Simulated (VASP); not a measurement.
# NaHg3 (Fm-3m) in VASP: single point with LDA

Aim: the single point of NaHg3 with LDA.

Program: VASP 6.6.1. These are calculated values, not measurements. Logs are shortened: lines on timing, memory, paths and dates and some standing lists are left out, and cuts for length are marked.

**1. The cell of the first run**

It takes space group Fm-3m (No. 225, cubic). The conventional cell has a = 6.994 Å, b = 6.994 Å, c = 6.994 Å, α = 90.00°, β = 90.00°, γ = 90.00°. Within 4.0 Å of Na (site symmetry m-3m) lie 14 Hg at 3.03 to 3.50 Å. Hg (site symmetry m-3m) has 8 Hg at 3.03 Å and 6 Na at 3.50 Å within 4.0 Å. Hg (site symmetry -43m) has 4 Na at 3.03 Å and 10 Hg at 3.03 to 3.50 Å within 4.0 Å.

**2. Single point, LDA**

Input file INCAR:

```
SYSTEM = NaHg3
PREC = Accurate ; ENCUT = 500
EDIFF = 1E-6 ; ISMEAR = 0
SIGMA = 0.05 ; LREAL = .False.
LASPH = .True. ; NELM = 120
ALGO = Normal ; ISIF = 2
LWAVE = .False. ; LCHARG = .False.
GGA = CA ; NBANDS = 30
GGA_COMPAT = .False.
```

Input file KPOINTS:

```
Automatic mesh
0
Gamma
  6 6 6
  0 0 0
```

Input file POSCAR:

```
NaHg3
1.0
    0.0000000000      3.4970621260      3.4970621260
    3.4970621260      0.0000000000      3.4970621260
    3.4970621260      3.4970621260      0.0000000000
Na Hg
1 3
Direct
    0.0000000000      0.0000000000      0.0000000000
    0.5000000000      0.5000000000      0.5000000000
    0.2500000000      0.2500000000      0.2500000000
    0.7500000000      0.7500000000      0.7500000000
```

Potentials or basis: VASP PAW LDA potentials, release 64 (Na_pv, Hg).

Started as:

```sh
$ cat potpaw_LDA.64/Na_pv/POTCAR potpaw_LDA.64/Hg/POTCAR > POTCAR
$ mpirun -np 1 vasp_std > vasp.out
```

OUTCAR:

```text
SYSTEM = NaHg3
   PREC = Accurate
   ENCUT = 500
   EDIFF = 1E-6
   ISMEAR = 0
   LREAL = .False.
   LASPH = .True.
   NELM = 120
   ISIF = 2
   GGA = CA

 ion  position               nearest neighbor table
   1  0.000  0.000  0.000-   4 3.03   4 3.03   4 3.03   3 3.03   4 3.03   3 3.03   3 3.03   3 3.03

   2  0.500  0.500  0.500-   3 3.03   3 3.03   3 3.03   3 3.03   4 3.03   4 3.03   4 3.03   4 3.03

   3  0.250  0.250  0.250-   1 3.03   1 3.03   1 3.03   1 3.03   2 3.03   2 3.03   2 3.03   2 3.03
                             4 3.50   4 3.50   4 3.50   4 3.50   4 3.50   4 3.50
   4  0.750  0.750  0.750-   2 3.03   2 3.03   2 3.03   1 3.03   2 3.03   1 3.03   1 3.03   1 3.03
                             3 3.50   3 3.50   3 3.50   3 3.50   3 3.50   3 3.50

  LATTYP: Found a face centered cubic cell.
 ALAT       =     6.9941242520

  Lattice vectors:

 A1 = (   0.0000000000,   3.4970621260,   3.4970621260)
 A2 = (   3.4970621260,   0.0000000000,   3.4970621260)
 A3 = (   3.4970621260,   3.4970621260,   0.0000000000)

Analysis of symmetry for initial positions (statically):
=====================================================================
 Subroutine PRICEL returns:
 Original cell was already a primitive cell.

 Routine SETGRP: Setting up the symmetry group for a
 face centered cubic supercell.

 Subroutine GETGRP returns: Found 48 space group operations
 (whereof 48 operations were pure point group operations)
 out of a pool of 48 trial point group operations.

The static configuration has the point symmetry O_h .

Analysis of symmetry for dynamics (positions and initial velocities):
=====================================================================
 Subroutine PRICEL returns:
 Original cell was already a primitive cell.

 Routine SETGRP: Setting up the symmetry group for a
 face centered cubic supercell.

 Subroutine GETGRP returns: Found 48 space group operations
 (whereof 48 operations were pure point group operations)
 out of a pool of 48 trial point group operations.

The dynamic configuration has the point symmetry O_h .

 Subroutine INISYM returns: Found 48 space group operations
 (whereof 48 operations are pure point group operations),
 and found     1 'primitive' translations

----------------------------------------------------------------------------------------

                                     Primitive cell

  volume of cell :      85.5342

  direct lattice vectors                    reciprocal lattice vectors
     0.000000000  3.497062126  3.497062126    -0.142977157  0.142977157  0.142977157
     3.497062126  0.000000000  3.497062126     0.142977157 -0.142977157  0.142977157
     3.497062126  3.497062126  0.000000000     0.142977157  0.142977157 -0.142977157

  length of vectors
     4.945592687  4.945592687  4.945592687     0.247643700  0.247643700  0.247643700

  position of ions in fractional coordinates (direct lattice)
     0.000000000  0.000000000  0.000000000
     0.500000000  0.500000000  0.500000000
     0.250000000  0.250000000  0.250000000
     0.750000000  0.750000000  0.750000000

  ion indices of the primitive-cell ions
   primitive index   ion index
                 1           1
                 2           2
                 3           3
                 4           4

----------------------------------------------------------------------------------------

 KPOINTS: Automatic mesh

Automatic generation of k-mesh.
 Grid dimensions read from file:
 generate k-points for:    6    6    6

 Generating k-lattice:

  Cartesian coordinates                     Fractional coordinates (reciprocal lattice)
    -0.023829526  0.023829526  0.023829526     0.166666667  0.000000000  0.000000000
     0.023829526 -0.023829526  0.023829526     0.000000000  0.166666667  0.000000000
     0.023829526  0.023829526 -0.023829526     0.000000000  0.000000000  0.166666667

  Length of vectors
     0.041273950  0.041273950  0.041273950

  Shift w.r.t. Gamma in fractional coordinates (k-lattice)
     0.000000000  0.000000000  0.000000000

 Subroutine IBZKPT returns following result:
 ===========================================

 Found     16 irreducible k-points:

 Following reciprocal coordinates:
            Coordinates               Weight
  0.000000  0.000000  0.000000      1.000000
  0.166667  0.000000  0.000000      8.000000
  0.333333  0.000000  0.000000      8.000000
  0.500000  0.000000  0.000000      4.000000
  0.166667  0.166667  0.000000      6.000000
  0.333333  0.166667  0.000000     24.000000
[... 8 lines left out ...]
 -0.333333  0.333333  0.166667     24.000000
 -0.333333  0.500000  0.166667     12.000000
   k-points           NKPTS =     16   k-points in BZ     NKDIM =     16   number of bands    NBANDS=     30
   number of dos      NEDOS =    301   number of ions     NIONS =      4
   total plane-waves  NPLWV =  46656
   dimension x,y,z NGX =    36 NGY =   36 NGZ =   36
   dimension x,y,z NGXF=    72 NGYF=   72 NGZF=   72
   ions per type =               1   3
   NGX,Y,Z   is equivalent  to a cutoff of  12.10, 12.10, 12.10 a.u.
   NGXF,Y,Z  is equivalent  to a cutoff of  24.20, 24.20, 24.20 a.u.
 SYSTEM =  NaHg3
   PREC   = accura    normal or accurate (medium, high low for compatibility)
   ISTART =      0    job   : 0-new  1-cont  2-samecut
   ICHARG =      2    charge: 1-file 2-atom 10-const
   ISPIN  =      1    spin polarized calculation?
   LNONCOLLINEAR =      F non collinear calculations
   LSORBIT =      F    spin-orbit coupling
   LASPH  =      T    aspherical Exc in radial PAW
   ENCUT  =  500.0 eV  36.75 Ry    6.06 a.u.   9.02  9.02  9.02*2*pi/ulx,y,z
   NELM   =    120;   NELMIN=  2; NELMDL= -5     # of ELM steps
   EDIFF  = 0.1E-05   stopping-criterion for ELM
   LREAL  =      F    real-space projection
[... 7 lines left out ...]
   TEBEG  =    0.0;   TEEND  =   0.0 temperature during run
   PSTRESS=    0.0 pullay stress
   NELECT =      43.0000    total number of electrons
   NUPDOWN=      -1.0000    fix difference up-down
   EMIN   =  10.00;   EMAX   =-10.00  energy-range for DOS
   EFERMI =   0.00;   METHOD = LEGACY
   ISMEAR =     0;   SIGMA  =   0.05  broadening in eV -4-tet -1-fermi 0-gaus
   EFERMI_NEDOS =   21; number of points for ismear=-14 and -15
   IALGO  =     38    algorithm
   IMIX   =      4    mixing-type and parameters
     AMIX     =   0.40;   BMIX     =  1.00
     AMIX_MAG =   1.60;   BMIX_MAG =  1.00
  volume/ion in A,a.u.               =      21.38       144.30
  Fermi-wavevector in a.u.,A,eV,Ry     =   1.301720  2.459894 23.054738  1.694475
  Thomas-Fermi vector in A             =   2.432835
   LORBIT       =      0    0 simple, 1 ext, 2 COOP (PROOUT), +10 PAW based schemes
   GGA     = CA    functional components
   LHFCALC =     F    Hartree Fock is set to
   AEXX    =    0.0000 exact exchange contribution
   IVDW    =     0    specifies the selected vdW correction
   LEPSILON=     F    determine dielectric tensor
   LRPA    =     F    only Hartree local field effects (RPA)
 non-spin polarized calculation
 Gauss-broadening in eV      SIGMA  =   0.05
  energy-cutoff  :      500.00
  volume of cell :       85.53
 maximum number of plane-waves:      2200
   NGX = 17   NGY = 17   NGZ = 17

 number of electron      42.9999991 magnetization

 Free energy of the ion-electron system (eV)
  ---------------------------------------------------
  ext. energy  EPLUGINS =         0.00000000
  ---------------------------------------------------
  free energy    TOTEN  =        -5.25100842 eV

  energy without entropy =       -5.24704641  energy(sigma->0) =       -5.24902742

 E-fermi :   3.0037     XC(G=0): -10.9430

 val. band max:        2.9903917338   @ k =   0.5000   0.3333   0.0000
 cond. band min:       3.0301654348   @ k =   0.3333   0.0000   0.0000
 fundamental gap:      0.0397737010
 Fermi energy:         3.0037071431

 k-point     1 :       0.0000    0.0000    0.0000
  band No.  band energies     occupation
      1     -21.2581      2.00000
      2     -21.2581      2.00000
      3     -21.2581      2.00000
      4      -6.0922      2.00000
      5      -5.1018      2.00000
      6      -5.1018      2.00000
[... 22 lines left out ...]
     29       8.5735      0.00000
     30       8.5735      0.00000

 k-point     2 :       0.1667    0.0000    0.0000
  band No.  band energies     occupation
      1     -21.2588      2.00000
      2     -21.2582      2.00000
      3     -21.2582      2.00000
      4      -5.8287      2.00000
      5      -5.0208      2.00000
      6      -5.0208      2.00000
[... 22 lines left out ...]
     29       8.8017      0.00000
     30       9.7304      0.00000

 k-point     3 :       0.3333    0.0000    0.0000
  band No.  band energies     occupation
      1     -21.2600      2.00000
      2     -21.2583      2.00000
      3     -21.2583      2.00000
      4      -5.2222      2.00000
      5      -4.9336      2.00000
      6      -4.8725      2.00000
[... 22 lines left out ...]
     29      10.0689      0.00000
     30      13.2360      0.00000

 k-point     4 :       0.5000    0.0000    0.0000
  band No.  band energies     occupation
      1     -21.2607      2.00000
      2     -21.2583      2.00000
      3     -21.2583      2.00000
      4      -4.9185      2.00000
      5      -4.9091      2.00000
      6      -4.9091      2.00000
[... 22 lines left out ...]
     29      11.2448      0.00000
     30      12.1780      0.00000

 k-point     5 :       0.1667    0.1667    0.0000
  band No.  band energies     occupation
      1     -21.2589      2.00000
      2     -21.2582      2.00000
      3     -21.2582      2.00000
      4      -5.7494      2.00000
      5      -5.0064      2.00000
      6      -4.9813      2.00000
[... 22 lines left out ...]
     29       9.5841      0.00000
     30       9.5841      0.00000
[... 262 lines left out ...]
     29      13.0225      0.00000
     30      13.0444      0.00000

 k-point    14 :       0.5000    0.3333    0.1667
  band No.  band energies     occupation
      1     -21.2601      2.00000
      2     -21.2588      2.00000
      3     -21.2584      2.00000
      4      -5.0915      2.00000
      5      -5.0294      2.00000
      6      -4.9976      2.00000
[... 22 lines left out ...]
     29      11.3833      0.00000
     30      13.0859      0.00000

 k-point    15 :      -0.3333    0.3333    0.1667
  band No.  band energies     occupation
      1     -21.2600      2.00000
      2     -21.2593      2.00000
      3     -21.2585      2.00000
      4      -5.0749      2.00000
      5      -5.0655      2.00000
      6      -4.9172      2.00000
[... 22 lines left out ...]
     29      12.4936      0.00000
     30      12.8998      0.00000

 k-point    16 :      -0.3333    0.5000    0.1667
  band No.  band energies     occupation
      1     -21.2603      2.00000
      2     -21.2591      2.00000
      3     -21.2585      2.00000
      4      -5.1605      2.00000
      5      -5.0481      2.00000
      6      -5.0377      2.00000
[... 22 lines left out ...]
     29      13.1241      0.00000
     30      13.1510      0.00000

------------------------ aborting loop because EDIFF is reached ----------------------------------------

  FORCE on cell =-STRESS in cart. coord.  units (eV):
  Direction    XX          YY          ZZ          XY          YZ          ZX
  --------------------------------------------------------------------------------------
  -------------------------------------------------------------------------------------
  Total        0.1564484      0.1564484      0.1564484     -0.0000000      0.0000000     -0.0000000
  in kB        2.9305000      2.9305000      2.9305000     -0.0000000      0.0000000     -0.0000000
  external PRESSURE =       2.9305000 kB  Pullay stress =       0.0000000 kB

 VOLUME and BASIS-vectors are now :
 -----------------------------------------------------------------------------
  energy-cutoff  :      500.00
  volume of cell :       85.53
      direct lattice vectors                 reciprocal lattice vectors
     0.000000000  3.497062126  3.497062126    -0.142977157  0.142977157  0.142977157
     3.497062126  0.000000000  3.497062126     0.142977157 -0.142977157  0.142977157
     3.497062126  3.497062126  0.000000000     0.142977157  0.142977157 -0.142977157

 POSITION                                       TOTAL-FORCE (eV/Angst)
 -----------------------------------------------------------------------------------
      0.00000      0.00000      0.00000         0.000000     -0.000000      0.000000
      3.49706      3.49706      3.49706         0.000000     -0.000000      0.000000
      1.74853      1.74853      1.74853         0.000000      0.000000      0.000000
      5.24559      5.24559      5.24559        -0.000000     -0.000000     -0.000000
 -----------------------------------------------------------------------------------
    total drift:                                0.000000      0.000000      0.000000

  FREE ENERGIE OF THE ION-ELECTRON SYSTEM (eV)
  ---------------------------------------------------
  free  energy   TOTEN  =        -5.2510084245 eV

  energy  without entropy=       -5.2470464084  energy(sigma->0) =       -5.24902742
```

Wall time 14 s (1 thread of Intel Xeon 8481C, shared host); peak memory 0.19 GiB.

Results:

```yaml
Free_energy: -5.2510 eV
Pressure: 0.3 GPa
Band_gap_on_the_k_mesh: zero (an odd number of electrons rules out a gap without spin polarisation)
```

Caveat: spin-orbit coupling is left out, which moves the levels of the heavy elements.

The gap in the log of VASP goes by the Fermi energy; the results here count the filled bands.